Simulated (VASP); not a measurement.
Set up this calculation in VASP 6.6.1, as the native input.

```yaml
Task: single point
Functional: PBE
Potentials_or_basis: VASP PAW PBE potentials, release 64 (Sc_sv, Sb, S)
Cutoff: 520 eV
k_mesh: 12 × 12 × 6
Occupations: gaussian, width 0.02 eV
Spin: no spin polarisation
Dipole_correction: no
Further_INCAR_settings: ALGO = Normal; EDIFF = 1e-06; NBANDS = 25
```

The structure of ScSbS3 lies in POSCAR:

```
ScSbS3
1.0
    4.1187886952      0.0000000000      0.0000000000
   -2.0593943476      3.5669756429      0.0000000000
    0.0000000000      0.0000000000      7.9258543916
Sc Sb S
1 1 3
Direct
    0.3333333333      0.6666666667      0.5000000000
    0.6666666667      0.3333333333      0.0000000000
    0.0000000000      0.0000000000      0.7963711938
    0.0000000000      0.0000000000      0.2036288062
    0.6666666667      0.3333333333      0.5000000000
```

The cell was generated, and may not be a known phase.

One way to write it, as run:

INCAR

```
  PREC = Accurate
  ENCUT = 520
  EDIFF = 1E-6
  ISMEAR = 0
  SIGMA = 0.02
  LREAL = False
  LASPH = True
  NELM = 100
  ALGO = Normal
  ISIF = 2
  LWAVE = False
  LCHARG = False
  GGA = PE
  NBANDS = 25
```

KPOINTS

```
Automatic mesh
0
Gamma
  12 12 6
```

Potentials or basis: VASP PAW PBE potentials, release 64 (Sc_sv, Sb, S).

Launch:

```bash
$ cat potpaw_PBE.64/Sc_sv/POTCAR potpaw_PBE.64/Sb/POTCAR potpaw_PBE.64/S/POTCAR > POTCAR
$ mpirun -np 1 vasp_std > vasp.out
```

It gave:

```yaml
Pressure: 0.0 GPa
Largest_force: 0.010 eV/Å
Band_gap_on_the_k_mesh: 0.42 eV (least direct gap 0.77 eV)
```

Caveat: semilocal functionals underestimate gaps, and a narrow one can read as zero; spin-orbit coupling is left out, which moves the levels of the heavy elements.

Wall time 100 s on 1 thread of Intel(R) Xeon(R) 6975P-C (Granite Rapids) (shared host), peak memory 0.39 GiB.
